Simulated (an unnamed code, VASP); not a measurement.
Two plane-wave programs on BiSbTe2S

File INCAR:

```
SYSTEM = BiSbTe2S
  PREC = Accurate
  ENCUT = 600
  EDIFF = 1E-7
  ISMEAR = 0
  SIGMA = 0.1
  LREAL = .FALSE.
  LASPH = .TRUE.
  NELM = 60
  ALGO = Normal
  ISIF = 3
  LWAVE = .FALSE.
  LCHARG = .FALSE.
  GGA = PE
  IBRION = 2
  NSW = 90
  EDIFFG = -0.04
```

The input KPOINTS:

```
Automatic mesh
0
G
  6 6 2
  0 0 0
```

File POSCAR:

```
BiSbTe2S
1.0
    4.8123615300      0.0000000000      0.0000000000
   -2.4061807700      4.1676273400      0.0000000000
    0.0000000000      0.0000000000      8.3457547900
Sb Bi Te S
1 1 2 1
Direct
    0.3333333300      0.6666666700      0.0000000000
    0.3333333300      0.6666666700      0.5000000000
    0.3333333300      0.6666666700      0.2513265200
    0.3333333300      0.6666666700      0.7486734800
    0.6666666700      0.3333333300      0.0000000000
```

Input for the unnamed code:

```yaml
crystal:
  lattice:
    - [4.81236153, 0.0, 0.0]
    - [-2.40618077, 4.16762734, 0.0]
    - [0.0, 0.0, 8.34575479]
  atoms:
    - { symbol: Sb, position: [0.33333333, 0.66666667, 0.0] }
    - { symbol: Bi, position: [0.33333333, 0.66666667, 0.5] }
    - { symbol: Te, position: [0.33333333, 0.66666667, 0.25132652] }
    - { symbol: Te, position: [0.33333333, 0.66666667, 0.74867348] }
    - { symbol: S, position: [0.66666667, 0.33333333, 0.0] }
basis:
  ecutwfc: 420
kpoints:
  mp_grid: { grid: [6, 6, 2] }
hamiltonian:
  xc: pbe
scf:
  occupations: { method: gaussian, width: 0.1 }
  lower_state_search: "off"
output:
  forces: true
  stress: true
  eigenvalues: true
relax:
  adjacent_minimum: "off"
  f_tol: 0.04
  max_steps: 70
  cell: { stress_tol: 0.4 }
```

Alike in both runs: task relaxation of cell and atoms; functional PBE; k mesh 6 × 6 × 2; occupations gaussian, width 0.1 eV; no spin polarisation.

|  | VASP | unnamed code |
| --- | --- | --- |
| version | VASP 6.6.1 | unnamed code |
| potentials or method | VASP PAW PBE potentials, release 64 (Sb, Bi_d, Te, S), cutoff 600 eV | scalar-relativistic, plane waves, PAW |
| valence electrons in the cell | 38 | 68 |

```tsv
	VASP	unnamed code	unnamed code less VASP
gap on the k mesh at the Fermi level, each at its own relaxed structure (eV)	none	none	-
relaxed volume (Å³/atom)	41.83	41.84	+0.013
relaxed length of the cell vector where the two differ most in proportion (Å)	11.345	11.355	+0.0093
```

A gap of «none» marks a metal or a gap that the smearing closes. VASP's potentials hold 38 valence electrons a cell and the unnamed code's 68, so a difference there can come from the potentials and not from the codes.

The k mesh is coarse, so the values compare programs but aren't converged. Spin-orbit coupling is off throughout. Noted on VASP's run: the volume moved by over 15 %.

Run times:

- unnamed code: 215 s of wall time on 1 thread of an AMD EPYC 7R43 (Zen 3), started by `dft run input.yaml --threads 1 --pin off --max-ram 2560MiB --backend cpu --events-out ev --progress --plain --runs-dir out`.

Each run was timed once on a shared host, so it is rough. The unnamed code's time covers its whole relaxation, of 14 steps. The unnamed code was a development build.
